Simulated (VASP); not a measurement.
# TaS2 in VASP: single point with PBEsol+D4

Aim: the single point of TaS2 with PBEsol+D4.

Program: VASP 6.6.1. These are calculated values, not measurements. Logs are shortened: lines on timing, memory, paths and dates and some standing lists are left out, and cuts for length are marked.

### 1 The cell of the first run

The cell holds a slab with vacuum, 3 atoms: a = 3.268 Å, b = 3.268 Å, c = 24.680 Å, α = 90.00°, β = 90.00°, γ = 120.00°.

### 2 Single point, PBEsol+D4

The input, INCAR:

```
  PREC = Accurate
  ENCUT = 400
  EDIFF = 1E-6
  ISMEAR = 0
  SIGMA = 0.04
  LREAL = F
  LASPH = T
  NELM = 120
  ALGO = Normal
  ISIF = 2
  LWAVE = F
  LCHARG = F
  LDIPOL = T
  IDIPOL = 3
  DIPOL = 0.5 0.5 0.638
  GGA = PS
  IVDW = 13
  NBANDS = 18
  GGA_COMPAT = F
  NELMDL = -8
```

The input, KPOINTS:

```
regular mesh
0
Gamma
  12 12 1
```

The input, POSCAR:

```
TaS2
1.0
    3.2678454679      0.0000000000      0.0000000000
   -1.6339227340      2.8300371909      0.0000000000
    0.0000000000      0.0000000000     24.6800000000
S Ta
2 1
Direct
    0.6666666667      0.3333333333      0.5747766473
    0.6666666667      0.3333333333      0.7016072887
    0.3333333333      0.6666666667      0.6380589220
```

Potentials or basis: VASP PAW PBE potentials, release 64 (S, Ta_pv).

Command:

```
> cat potpaw_PBE.64/S/POTCAR potpaw_PBE.64/Ta_pv/POTCAR > POTCAR
> mpirun -np 1 vasp_std > vasp.out
```

OUTCAR:

```text
PREC = Accurate
   ENCUT = 400
   EDIFF = 1E-6
   ISMEAR = 0
   LREAL = F
   LASPH = T
   NELM = 120
   ISIF = 2
   GGA = PS
   IVDW = 13
   NELMDL = -8

 ion  position               nearest neighbor table
   1  0.667  0.333  0.575-   3 2.45   3 2.45   3 2.45
   2  0.667  0.333  0.702-   3 2.45   3 2.45   3 2.45
   3  0.333  0.667  0.638-   1 2.45   1 2.45   1 2.45   2 2.45   2 2.45   2 2.45

  LATTYP: Found a hexagonal cell.
 ALAT       =     3.2678454679
 C/A-ratio  =     7.5523767089

  Lattice vectors:

 A1 = (   3.2678454679,   0.0000000000,   0.0000000000)
 A2 = (  -1.6339227340,   2.8300371909,   0.0000000000)
 A3 = (   0.0000000000,   0.0000000000,  24.6800000000)

Analysis of symmetry for initial positions (statically):
=====================================================================
 Subroutine PRICEL returns:
 Original cell was already a primitive cell.

 Routine SETGRP: Setting up the symmetry group for a
 hexagonal supercell.

 Subroutine GETGRP returns: Found  6 space group operations
 (whereof  6 operations were pure point group operations)
 out of a pool of 24 trial point group operations.

The static configuration has the point symmetry C_3v.

Analysis of symmetry for dynamics (positions and initial velocities):
=====================================================================
 Subroutine PRICEL returns:
 Original cell was already a primitive cell.

 Routine SETGRP: Setting up the symmetry group for a
 hexagonal supercell.

 Subroutine GETGRP returns: Found  6 space group operations
 (whereof  6 operations were pure point group operations)
 out of a pool of 24 trial point group operations.

The dynamic configuration has the point symmetry C_3v.

 Subroutine INISYM returns: Found  6 space group operations
 (whereof  6 operations are pure point group operations),
 and found     1 'primitive' translations

----------------------------------------------------------------------------------------

                                     Primitive cell

  volume of cell :     228.2437

  direct lattice vectors                    reciprocal lattice vectors
     3.267845468  0.000000000  0.000000000     0.306012022  0.176676123  0.000000000
    -1.633922734  2.830037191  0.000000000     0.000000000  0.353352247  0.000000000
     0.000000000  0.000000000 24.680000000     0.000000000  0.000000000  0.040518639

  length of vectors
     3.267845468  3.267845468 24.680000000     0.353352247  0.353352247  0.040518639
[... 84 lines left out ...]
   ISYM   =      2    0-nonsym 1-usesym 2-fastsym
   POTIM  = 0.5000    time-step for ionic-motion
   TEBEG  =    0.0;   TEEND  =   0.0 temperature during run
   PSTRESS=    0.0 pullay stress
   NELECT =      23.0000    total number of electrons
   NUPDOWN=      -1.0000    fix difference up-down
   EMIN   =  10.00;   EMAX   =-10.00  energy-range for DOS
   EFERMI =   0.00;   METHOD = LEGACY
   ISMEAR =     0;   SIGMA  =   0.04  broadening in eV -4-tet -1-fermi 0-gaus
   EFERMI_NEDOS =   21; number of points for ismear=-14 and -15
   IALGO  =     38    algorithm
   IMIX   =      4    mixing-type and parameters
     AMIX     =   0.40;   BMIX     =  1.00
     AMIX_MAG =   1.60;   BMIX_MAG =  1.00
  volume/ion in A,a.u.               =      76.08       513.42
  Fermi-wavevector in a.u.,A,eV,Ry     =   0.761818  1.439627  7.896366  0.580367
  Thomas-Fermi vector in A             =   1.861142
   LORBIT       =      0    0 simple, 1 ext, 2 COOP (PROOUT), +10 PAW based schemes
   GGA     = PS    functional components
   LHFCALC =     F    Hartree Fock is set to
   AEXX    =    0.0000 exact exchange contribution
   IVDW    =    13    specifies the selected vdW correction
   LEPSILON=     F    determine dielectric tensor
   LRPA    =     F    only Hartree local field effects (RPA)
 non-spin polarized calculation
 Gauss-broadening in eV      SIGMA  =   0.04
  energy-cutoff  :      400.00
  volume of cell :      228.24
 maximum number of plane-waves:      4197
 NGX is ok and might be reduce to    24
   NGX = 11   NGY = 11   NGZ = 81

 dipolmoment           0.000000      0.000000     -0.000001 electrons x Angstroem

 number of electron      22.9999997 magnetization

 dipolmoment           0.000000      0.000000      0.000801 electrons x Angstroem

 Free energy of the ion-electron system (eV)
  ---------------------------------------------------
  ext. energy  EPLUGINS =         0.00000000
  ---------------------------------------------------
  free energy    TOTEN  =       -24.58735006 eV

  energy without entropy =      -24.58603968  energy(sigma->0) =      -24.58669487

 E-fermi :  -3.2894     XC(G=0):  -3.0398

 val. band max:       -3.2950251868   @ k =   0.2500   0.0000   0.0000
 cond. band min:      -3.1937429283   @ k =   0.3333   0.1667   0.0000
 fundamental gap:      0.1012822586
 Fermi energy:        -3.2893626785

 k-point     1 :       0.0000    0.0000    0.0000
  band No.  band energies     occupation
      1     -37.5977      2.00000
      2     -37.4370      2.00000
      3     -37.4370      2.00000
      4     -17.4275      2.00000
      5     -15.7933      2.00000
      6      -9.0278      2.00000
[... 376 lines left out ...]
      5     -15.0934      2.00000
      6      -8.3942      2.00000
[... 10 lines left out ...]
     17       3.8889      0.00000
     18       4.2009      0.00000

------------------------ aborting loop because EDIFF is reached ----------------------------------------

 vacuum level on the upper side and lower side of the slab       (xc-potential included)        -0.001        -0.016

  DFT-D4 for vdW energy calculation

  Edisp (eV):   -0.37376

  FORCE on cell =-STRESS in cart. coord.  units (eV):
  Direction    XX          YY          ZZ          XY          YZ          ZX
  --------------------------------------------------------------------------------------
  -------------------------------------------------------------------------------------
  Total       0.56478     0.56478     0.03873    -0.00000     0.00000     0.00000
  in kB       3.96449     3.96449     0.27188    -0.00000     0.00000     0.00000
  external pressure =        2.73 kB  Pullay stress =        0.00 kB

 VOLUME and BASIS-vectors are now :
 -----------------------------------------------------------------------------
  energy-cutoff  :      400.00
  volume of cell :      228.24
      direct lattice vectors                 reciprocal lattice vectors
     3.267845468  0.000000000  0.000000000     0.306012022  0.176676123  0.000000000
    -1.633922734  2.830037191  0.000000000     0.000000000  0.353352247  0.000000000
     0.000000000  0.000000000 24.680000000     0.000000000  0.000000000  0.040518639

 POSITION                                       TOTAL-FORCE (eV/Angst)
 -----------------------------------------------------------------------------------
      1.63392      0.94335     14.18549         0.000000     -0.000000     -0.059819
      1.63392      0.94335     17.31567         0.000000      0.000000     -0.021823
     -0.00000      1.88669     15.74729        -0.000000     -0.000000      0.081642
 -----------------------------------------------------------------------------------
    total drift:                               -0.000000      0.000000     -0.000465

  FREE ENERGIE OF THE ION-ELECTRON SYSTEM (eV)
  ---------------------------------------------------
  free  energy   TOTEN  =       -24.9611053962 eV

  energy  without entropy=      -24.9597950135  energy(sigma->0) =      -24.96045020

 vacuum level on the upper side and lower side of the slab         2.621         2.611
```

OSZICAR:

```text
N       E                     dE             d eps       ncg     rms          rms(c)
DAV:   1     0.121291655251E+03    0.12129E+03   -0.93290E+03   836   0.766E+02
DAV:   2    -0.129334584320E+02   -0.13423E+03   -0.13171E+03   912   0.185E+02
DAV:   3    -0.258045327667E+02   -0.12871E+02   -0.12821E+02   984   0.574E+01
[... 18 lines left out ...]
DAV:  22    -0.245873379044E+02   -0.24945E-04   -0.82167E-07   748   0.348E-03    0.127E-03
DAV:  23    -0.245873455979E+02   -0.76935E-05   -0.20673E-07   740   0.174E-03    0.915E-04
DAV:  24    -0.245873479659E+02   -0.23680E-05   -0.41808E-08   630   0.786E-04    0.399E-04
DAV:  25    -0.245873498079E+02   -0.18421E-05   -0.55837E-08   688   0.739E-04    0.263E-04
DAV:  26    -0.245873500582E+02   -0.25030E-06   -0.37306E-09   446   0.297E-04
   1 F= -.24961105E+02 E0= -.24960450E+02  d E =-.131038E-02
```

stdout:

```text
POSCAR found type information on POSCAR S Ta
 POSCAR found :  2 types and       3 ions
 scaLAPACK will be used
 -----------------------------------------------------------------------------
|                                                                             |
|                                                                             |
|     You enforced a specific xc type in the INCAR file but a different       |
|     I HOPE YOU KNOW WHAT YOU ARE DOING!                                     |
|                                                                             |
 -----------------------------------------------------------------------------

 LDA part: xc-table for (Slater+PW92), standard interpolation
 POSCAR, INCAR and KPOINTS ok, starting setup
 FFT: planning ... GRIDC
 FFT: planning ... GRID_SOFT
 FFT: planning ... GRID
 WAVECAR not read
 entering main loop
```

It took 1.8 min on 1 thread of Intel Xeon Platinum 8488C (Sapphire Rapids), shared host; peak memory 0.29 GiB.

What came out:

```
Free energy                : -24.9611 eV
Largest force              : 0.082 eV/Å
Band gap on the k mesh     : zero (an odd number of electrons rules out a gap without spin polarisation)
Dispersion energy per atom : -0.125 eV
```

Forces on the atoms (eV/Å):
```
S    0.000  0.000 -0.060
S    0.000  0.000 -0.022
Ta   0.000  0.000  0.082
```

Caveat: the PAW data sets were made with another functional, which shifts forces and pressure a little; spin-orbit coupling is left out, which moves the levels of the heavy elements.
